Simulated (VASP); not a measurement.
# WSeS in VASP: single point with PBEsol

Aim: the single point of WSeS with PBEsol.

Everything below comes from runs of VASP 6.6.1. Logs are shortened: lines on timing, memory, paths and dates and some standing lists are left out, and cuts for length are marked.

## (1) The cell of the first run

The cell holds a slab with vacuum, 3 atoms: a = 3.239 Å, b = 3.239 Å, c = 25.160 Å, α = 90.00°, β = 90.00°, γ = 120.00°.

## (2) Single point, PBEsol

Contents of INCAR:

```
SYSTEM = WSeS
ALGO = Normal ; DIPOL = 0.5 0.5 0.635
EDIFF = 1E-6 ; ENCUT = 400
GGA = PS ; GGA_COMPAT = .False.
IDIPOL = 3 ; ISIF = 2
ISMEAR = 0 ; LASPH = .True.
LCHARG = .False. ; LDIPOL = .True.
LREAL = .False. ; LWAVE = .False.
NBANDS = 20 ; NELM = 120
NELMDL = -8 ; PREC = Accurate
SIGMA = 0.04
```

Contents of KPOINTS:

```
k-points
0
Gamma
  12 12 1
  0 0 0
```

Contents of POSCAR:

```
WSeS
1.0
    3.2386406367      0.0000000000      0.0000000000
   -1.6193203183      2.8047450651      0.0000000000
    0.0000000000      0.0000000000     25.1600000000
S W Se
1 1 1
Direct
    0.0000000000      0.0000000000      0.5719068288
    0.3333333333      0.6666666667      0.6324208232
    0.0000000000      0.0000000000      0.6997685241
```

Potentials or basis: VASP PAW PBE potentials, release 64 (S, W_sv, Se).

Started as:

```sh
$ cat potpaw_PBE.64/S/POTCAR potpaw_PBE.64/W_sv/POTCAR potpaw_PBE.64/Se/POTCAR > POTCAR
$ mpirun -np 1 vasp_std > vasp.out
```

OUTCAR:

```text
SYSTEM = WSeS
   EDIFF = 1E-6
   ENCUT = 400
   GGA = PS
   ISIF = 2
   ISMEAR = 0
   LASPH = .True.
   LREAL = .False.
   NELM = 120
   NELMDL = -8
   PREC = Accurate

 ion  position               nearest neighbor table
   1  0.000  0.000  0.572-   2 2.41   2 2.41   2 2.41
   2  0.333  0.667  0.632-   1 2.41   1 2.41   1 2.41   3 2.52   3 2.52   3 2.52
   3  0.000  0.000  0.700-   2 2.52   2 2.52   2 2.52

  LATTYP: Found a hexagonal cell.
 ALAT       =     3.2386406367
 C/A-ratio  =     7.7686915044

  Lattice vectors:

 A1 = (   3.2386406367,   0.0000000000,   0.0000000000)
 A2 = (  -1.6193203183,   2.8047450651,   0.0000000000)
 A3 = (   0.0000000000,   0.0000000000,  25.1600000000)

Analysis of symmetry for initial positions (statically):
=====================================================================
 Subroutine PRICEL returns:
 Original cell was already a primitive cell.

 Routine SETGRP: Setting up the symmetry group for a
 hexagonal supercell.

 Subroutine GETGRP returns: Found  6 space group operations
 (whereof  6 operations were pure point group operations)
 out of a pool of 24 trial point group operations.

The static configuration has the point symmetry C_3v.

Analysis of symmetry for dynamics (positions and initial velocities):
=====================================================================
 Subroutine PRICEL returns:
 Original cell was already a primitive cell.

 Routine SETGRP: Setting up the symmetry group for a
 hexagonal supercell.

 Subroutine GETGRP returns: Found  6 space group operations
 (whereof  6 operations were pure point group operations)
 out of a pool of 24 trial point group operations.

The dynamic configuration has the point symmetry C_3v.

 Subroutine INISYM returns: Found  6 space group operations
 (whereof  6 operations are pure point group operations),
 and found     1 'primitive' translations

----------------------------------------------------------------------------------------

                                     Primitive cell

  volume of cell :     228.5424

  direct lattice vectors                    reciprocal lattice vectors
     3.238640637  0.000000000  0.000000000     0.308771522  0.178269322  0.000000000
    -1.619320318  2.804745065  0.000000000     0.000000000  0.356538643  0.000000000
     0.000000000  0.000000000 25.160000000     0.000000000  0.000000000  0.039745628

  length of vectors
     3.238640637  3.238640637 25.160000000     0.356538643  0.356538643  0.039745628

  position of ions in fractional coordinates (direct lattice)
     0.000000000  0.000000000  0.571906829
     0.333333333  0.666666667  0.632420823
     0.000000000  0.000000000  0.699768524

  ion indices of the primitive-cell ions
   primitive index   ion index
                 1           1
                 2           2
                 3           3

----------------------------------------------------------------------------------------

 KPOINTS: k-points

Automatic generation of k-mesh.
 Grid dimensions read from file:
 generate k-points for:   12   12    1

 Generating k-lattice:

  Cartesian coordinates                     Fractional coordinates (reciprocal lattice)
     0.025730960  0.014855777  0.000000000     0.083333333 -0.000000000  0.000000000
     0.000000000  0.029711554  0.000000000     0.000000000  0.083333333  0.000000000
     0.000000000  0.000000000  0.039745628     0.000000000  0.000000000  1.000000000

  Length of vectors
     0.029711554  0.029711554  0.039745628

  Shift w.r.t. Gamma in fractional coordinates (k-lattice)
     0.000000000  0.000000000  0.000000000

 Subroutine IBZKPT returns following result:
 ===========================================

 Found     19 irreducible k-points:

 Following reciprocal coordinates:
            Coordinates               Weight
  0.000000  0.000000  0.000000      1.000000
  0.083333  0.000000  0.000000      6.000000
  0.166667  0.000000  0.000000      6.000000
  0.250000  0.000000  0.000000      6.000000
  0.333333  0.000000  0.000000      6.000000
  0.416667  0.000000  0.000000      6.000000
[... 11 lines left out ...]
  0.333333  0.250000  0.000000     12.000000
  0.333333  0.333333  0.000000      2.000000
   k-points           NKPTS =     19   k-points in BZ     NKDIM =     19   number of bands    NBANDS=     20
   number of dos      NEDOS =    301   number of ions     NIONS =      3
   total plane-waves  NPLWV =  96768
   dimension x,y,z NGX =    24 NGY =   24 NGZ =  168
   dimension x,y,z NGXF=    48 NGYF=   48 NGZF=  336
   ions per type =               1   1   1
   NGX,Y,Z   is equivalent  to a cutoff of  12.32, 12.32, 11.10 a.u.
   NGXF,Y,Z  is equivalent  to a cutoff of  24.64, 24.64, 22.20 a.u.
 SYSTEM =  WSeS
   PREC   = accura    normal or accurate (medium, high low for compatibility)
   ISTART =      0    job   : 0-new  1-cont  2-samecut
   ICHARG =      2    charge: 1-file 2-atom 10-const
   ISPIN  =      1    spin polarized calculation?
   LNONCOLLINEAR =      F non collinear calculations
   LSORBIT =      F    spin-orbit coupling
   LASPH  =      T    aspherical Exc in radial PAW
   ENCUT  =  400.0 eV  29.40 Ry    5.42 a.u.   5.28  5.28 41.03*2*pi/ulx,y,z
   NELM   =    120;   NELMIN=  2; NELMDL= -8     # of ELM steps
   EDIFF  = 0.1E-05   stopping-criterion for ELM
   LREAL  =      F    real-space projection
   EDIFFG = 0.1E-04   stopping-criterion for IOM
   NSW    =      0    number of steps for IOM
   IBRION =     -1    ionic relax: 0-MD 1-quasi-New 2-CG
   NFREE  =      0    steps in history (QN), initial steepest desc. (CG)
   ISIF   =      2    stress and relaxation
   ISYM   =      2    0-nonsym 1-usesym 2-fastsym
   POTIM  = 0.5000    time-step for ionic-motion
   TEBEG  =    0.0;   TEEND  =   0.0 temperature during run
   PSTRESS=    0.0 pullay stress
   NELECT =      26.0000    total number of electrons
   NUPDOWN=      -1.0000    fix difference up-down
   EMIN   =  10.00;   EMAX   =-10.00  energy-range for DOS
   EFERMI =   0.00;   METHOD = LEGACY
   ISMEAR =     0;   SIGMA  =   0.04  broadening in eV -4-tet -1-fermi 0-gaus
   EFERMI_NEDOS =   21; number of points for ismear=-14 and -15
   IALGO  =     38    algorithm
   IMIX   =      4    mixing-type and parameters
     AMIX     =   0.40;   BMIX     =  1.00
     AMIX_MAG =   1.60;   BMIX_MAG =  1.00
  volume/ion in A,a.u.               =      76.18       514.09
  Fermi-wavevector in a.u.,A,eV,Ry     =   0.793250  1.499026  8.561416  0.629246
  Thomas-Fermi vector in A             =   1.899149
   LORBIT       =      0    0 simple, 1 ext, 2 COOP (PROOUT), +10 PAW based schemes
   GGA     = PS    functional components
   LHFCALC =     F    Hartree Fock is set to
   AEXX    =    0.0000 exact exchange contribution
   IVDW    =     0    specifies the selected vdW correction
   LEPSILON=     F    determine dielectric tensor
   LRPA    =     F    only Hartree local field effects (RPA)
 non-spin polarized calculation
 Gauss-broadening in eV      SIGMA  =   0.04
  energy-cutoff  :      400.00
  volume of cell :      228.54
 maximum number of plane-waves:      4176
 NGX is ok and might be reduce to    24
   NGX = 11   NGY = 11   NGZ = 83

 dipolmoment           0.000000      0.000000      0.000017 electrons x Angstroem

 number of electron      26.0000009 magnetization

 dipolmoment           0.000000      0.000000     -0.033613 electrons x Angstroem

 Free energy of the ion-electron system (eV)
  ---------------------------------------------------
  ext. energy  EPLUGINS =         0.00000000
  ---------------------------------------------------
  free energy    TOTEN  =       -24.20502276 eV

  energy without entropy =      -24.20502276  energy(sigma->0) =      -24.20502276

 E-fermi :  -2.2715     XC(G=0):  -3.1386

 val. band max:       -2.5686822589   @ k =   0.3333   0.3333   0.0000
 cond. band min:      -0.8715621251   @ k =   0.3333   0.3333   0.0000
 fundamental gap:      1.6971201337
 Fermi energy:        -2.2714991440

 k-point     1 :       0.0000    0.0000    0.0000
  band No.  band energies     occupation
      1     -76.4953      2.00000
      2     -40.7449      2.00000
      3     -40.6039      2.00000
      4     -40.6039      2.00000
      5     -17.3903      2.00000
      6     -15.8117      2.00000
[... 12 lines left out ...]
     19       2.6469      0.00000
     20       2.9356      0.00000

 k-point     2 :       0.0833    0.0000    0.0000
  band No.  band energies     occupation
      1     -76.4944      2.00000
      2     -40.7414      2.00000
      3     -40.6230      2.00000
      4     -40.6083      2.00000
      5     -17.2802      2.00000
      6     -15.7636      2.00000
[... 12 lines left out ...]
     19       2.9396      0.00000
     20       3.0717      0.00000

 k-point     3 :       0.1667    0.0000    0.0000
  band No.  band energies     occupation
      1     -76.4920      2.00000
      2     -40.7317      2.00000
      3     -40.6749      2.00000
      4     -40.6205      2.00000
      5     -16.9653      2.00000
      6     -15.6271      2.00000
[... 12 lines left out ...]
     19       3.4343      0.00000
     20       3.4772      0.00000

 k-point     4 :       0.2500    0.0000    0.0000
  band No.  band energies     occupation
      1     -76.4887      2.00000
      2     -40.7450      2.00000
      3     -40.7185      2.00000
      4     -40.6370      2.00000
      5     -16.4931      2.00000
      6     -15.4262      2.00000
[... 314 lines left out ...]
 k-point    18 :       0.3333    0.2500    0.0000
  band No.  band energies     occupation
      1     -76.4810      2.00000
      2     -40.8348      2.00000
      3     -40.7506      2.00000
      4     -40.6872      2.00000
      5     -15.0855      2.00000
      6     -14.8261      2.00000
[... 12 lines left out ...]
     19       4.9075      0.00000
     20       6.2943      0.00000

 k-point    19 :       0.3333    0.3333    0.0000
  band No.  band energies     occupation
      1     -76.4805      2.00000
      2     -40.8132      2.00000
      3     -40.7839      2.00000
      4     -40.6854      2.00000
      5     -14.9946      2.00000
      6     -14.7799      2.00000
[... 12 lines left out ...]
     19       4.2391      0.00000
     20       6.5988      0.00000

------------------------ aborting loop because EDIFF is reached ----------------------------------------

 vacuum level on the upper side and lower side of the slab       (xc-potential included)        -0.339         0.316

  FORCE on cell =-STRESS in cart. coord.  units (eV):
  Direction    XX          YY          ZZ          XY          YZ          ZX
  --------------------------------------------------------------------------------------
  -------------------------------------------------------------------------------------
  Total       -0.8369376     -0.8369376      0.0840169     -0.0000000      0.0000000      0.0000000
  in kB       -5.8672810     -5.8672810      0.5889935     -0.0000000      0.0000000      0.0000000
  external PRESSURE =      -3.7151895 kB  Pullay stress =       0.0000000 kB

 VOLUME and BASIS-vectors are now :
 -----------------------------------------------------------------------------
  energy-cutoff  :      400.00
  volume of cell :      228.54
      direct lattice vectors                 reciprocal lattice vectors
     3.238640637  0.000000000  0.000000000     0.308771522  0.178269322  0.000000000
    -1.619320318  2.804745065  0.000000000     0.000000000  0.356538643  0.000000000
     0.000000000  0.000000000 25.160000000     0.000000000  0.000000000  0.039745628

 POSITION                                       TOTAL-FORCE (eV/Angst)
 -----------------------------------------------------------------------------------
      0.00000      0.00000     14.38918         0.000000     -0.000000     -0.010166
     -0.00000      1.86983     15.91171         0.000000      0.000000     -0.046047
      0.00000      0.00000     17.60618        -0.000000      0.000000      0.056213
 -----------------------------------------------------------------------------------
    total drift:                                0.000000      0.000000      0.000179

  FREE ENERGIE OF THE ION-ELECTRON SYSTEM (eV)
  ---------------------------------------------------
  free  energy   TOTEN  =       -24.2050227601 eV

  energy  without entropy=      -24.2050227601  energy(sigma->0) =      -24.20502276

 vacuum level on the upper side and lower side of the slab         2.540         3.238
```

Run time: 2.2 min. Hardware: 1 thread of Intel Xeon (Emerald Rapids), shared host; peak memory 0.33 GiB.

Results:

```
Free energy            : -24.2050 eV
Largest force          : 0.056 eV/Å
Band gap on the k mesh : 1.70 eV
```

Forces in eV/Å, atoms in the order of the input:
```
S    0.000  0.000 -0.010
W    0.000  0.000 -0.046
Se   0.000  0.000  0.056
```

Levels at points of the mesh, in eV from the valence-band top:
| k point | band 9 | band 10 | band 11 | band 12 | band 13 | band 14 | band 15 | band 16 | band 17 | band 18 |
| --- | --- | --- | --- | --- | --- | --- | --- | --- | --- | --- |
| (0.00, 0.00, 0.00) | -2.75 | -2.17 | -1.30 | -1.30 | -0.02 | 2.97 | 2.97 | 3.26 | 3.26 | 4.55 |
| (0.50, 0.00, 0.00) | -4.27 | -3.25 | -2.08 | -1.02 | -0.90 | 2.66 | 3.02 | 3.88 | 4.69 | 4.84 |

Caveat: the PAW data sets were made with another functional, which shifts forces and pressure a little; spin-orbit coupling is left out, which moves the levels of the heavy elements.
